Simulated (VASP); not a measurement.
Here is a VASP 6.6.1 calculation.

The input INCAR:

```
SYSTEM = Rb2Se3I
PREC     = Accurate       ! precision mode
ENCUT    = 500            ! plane-wave cutoff, eV
EDIFF    = 1E-6           ! SCF threshold, eV
ISMEAR   = 0              ! smearing method
SIGMA    = 0.1            ! smearing width, eV
LREAL    = .False.        ! projectors in reciprocal space
LASPH    = .True.         ! aspherical terms in the spheres
NELM     = 120            ! most SCF steps
ALGO     = Normal         ! electronic algorithm
ISIF     = 2              ! what is computed and relaxed
LWAVE    = .False.        ! write WAVECAR
LCHARG   = .True.         ! write CHGCAR
GGA      = PE             ! functional
LELF     = .True.         ! ELF
LVHAR    = .True.       
NBANDS   = 30             ! bands
GGA_COMPAT= .False.
```

KPOINTS

```
regular mesh
0
Gamma
  6 6 2
  0 0 0
```

Contents of POSCAR:

```
Rb2Se3I
1.0
    5.5155819367      0.0000000000      0.0000000000
   -2.7577909684      4.7766340738      0.0000000000
    0.0000000000      0.0000000000     11.7126105902
Rb Se I
2 3 1
Direct
    0.0000000000      0.0000000000      0.2921882315
    0.0000000000      0.0000000000      0.7078117685
    0.5000000000      0.0000000000      0.5000000000
    0.0000000000      0.5000000000      0.5000000000
    0.5000000000      0.5000000000      0.5000000000
    0.0000000000      0.0000000000      0.0000000000
```

Potentials or basis: VASP PAW PBE potentials, release 64 (Rb_sv, Se, I).

Launch:

```console
$ cat potpaw_PBE.64/Rb_sv/POTCAR potpaw_PBE.64/Se/POTCAR potpaw_PBE.64/I/POTCAR > POTCAR
$ mpirun -np 1 vasp_std > vasp.out
```

(1) What does it give for the band gap on the k mesh?

(2) Predict the pressure.

(3) What does it give for the largest force?

Answers

(1) zero (an odd number of electrons rules out a gap without spin polarisation).

(2) -0.1 GPa.

(3) 0.179 eV/Å.

Caveat: spin-orbit coupling is left out, which moves the levels of the heavy elements; an odd number of electrons without spin polarisation forces a metal; a magnetic or distorted state may lie lower.

Run time: the PBE single point behind this (6 atoms in its input) needed 2.3 min (wall time) on one MPI rank of Intel Xeon (Emerald Rapids). The host was shared with other jobs, which can slow a run.
